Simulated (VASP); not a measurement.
Write the native input for VASP 6.6.1 that does the following.

```yaml
Task: electric field gradients
Functional: LDA
Potentials_or_basis: VASP PAW LDA potentials, release 64 (Ag)
Cutoff: 400 eV
k_mesh: 14 × 14 × 8
Occupations: fermi-dirac, width 0.05 eV
Spin: no spin polarisation
Dipole_correction: no
Further_INCAR_settings: ALGO = Normal; EDIFF = 1e-08; NBANDS = 18
```

The structure of Ag lies in POSCAR:

```
Ag
1.0
    2.9299980804      0.0000000000      0.0000000000
   -1.4649990402      2.5374527707      0.0000000000
    0.0000000000      0.0000000000      4.8379000000
Ag
2
Direct
    0.3333333333      0.6666666667      0.2500000000
    0.6666666667      0.3333333333      0.7500000000
```

This isn't the form of Ag at room conditions, which is fcc.

This cell differs from its parent crystal: zz strain of +1 %.

The input as run:

INCAR

```
PREC = Accurate
ENCUT = 400
EDIFF = 1E-8
ISMEAR = -1
SIGMA = 0.05
LREAL = False
LASPH = True
NELM = 120
ALGO = Normal
ISIF = 2
LWAVE = False
LCHARG = False
GGA = CA
LEFG = True
NBANDS = 18
GGA_COMPAT = False
```

KPOINTS

```
Automatic mesh
0
Gamma
  14 14 8
```

Potentials or basis: VASP PAW LDA potentials, release 64 (Ag).

The run is started by

```console
$ cat potpaw_LDA.64/Ag/POTCAR > POTCAR
$ mpirun -np 1 vasp_std > vasp.out
```

It gave:

```yaml
Pressure: -11.5 GPa
Band_gap_on_the_k_mesh: zero (bands 11 and 12 overlap by 6.88 eV)
Largest_electric_field_gradient_by_atom: Ag +5.5 V/Å²
```

Caveat: the cell differs from its parent crystal (zz strain of +1 %); the cell stands under tension; without QUAD_EFG the Cq values of the log hold for a quadrupole moment of 1 mb, not for the nuclei.

Wall time 38 s on 1 thread of Intel Xeon 8481C, on a shared host, peak memory 0.16 GiB.
